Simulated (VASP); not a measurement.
Runs of VASP 6.6.1 on InP. The structure is that of space group Fm-3m (No. 225), or close to it. The cells are those of the table. 

```tsv
task	cell	gap on the mesh (eV)	pressure (GPa)
single point	a = 3.997, b = 3.997, c = 3.957 Å, angles 60.3, 60.3, 59.3°, 2 atoms	none	-3.3
single point	a = 4.099, b = 4.099, c = 4.159 Å, angles 59.5, 59.5, 61.0°, 2 atoms	none	-7.6
electric field gradients	a = 4.017 Å, angles 60.7°, 2 atoms	none	-5.4
single point	a = 3.978 Å, angles 62.0°, 2 atoms	none	-5.4
electric field gradients	a = 3.978 Å, angles 62.0°, 2 atoms	none	-5.3
single point	a = 4.017 Å, angles 60.7°, 2 atoms	none	-5.4
single point	a = 4.078 Å, angles 58.7°, 2 atoms	none	-5.4
single point	a = 4.058, b = 4.058, c = 4.078 Å, angles 59.8, 59.8, 60.3°, 2 atoms	none	(a)
electric field gradients	a = 4.078 Å, angles 58.7°, 2 atoms	none	-5.4
```

Alike in all rows: level PBE; potentials or basis VASP PAW PBE potentials, release 64 (In_d, P); no spin polarisation; k mesh 11 × 11 × 11; cutoff (eV) 520; smearing fermi-dirac 0.03 eV.

Task: Fill in the values left out.

Result: (a) -6.3.

Caveats: the cell stands under tension; spin-orbit coupling is left out, which moves the levels of the heavy elements.

A k mesh can miss the band edges, and the runs leave out spin-orbit coupling on In.

A gap of «none» marks levels without a gap at the run's occupations.

Run times: 9 timed runs behind this (inputs of 2 atoms) took 38 to 60 s of wall time each (median 48 s), on one MPI rank of Intel Xeon 6975P-C (Granite Rapids). Launch command: `mpirun -np 1 vasp_std > vasp.out`. The hosts were shared, so the times are rough.
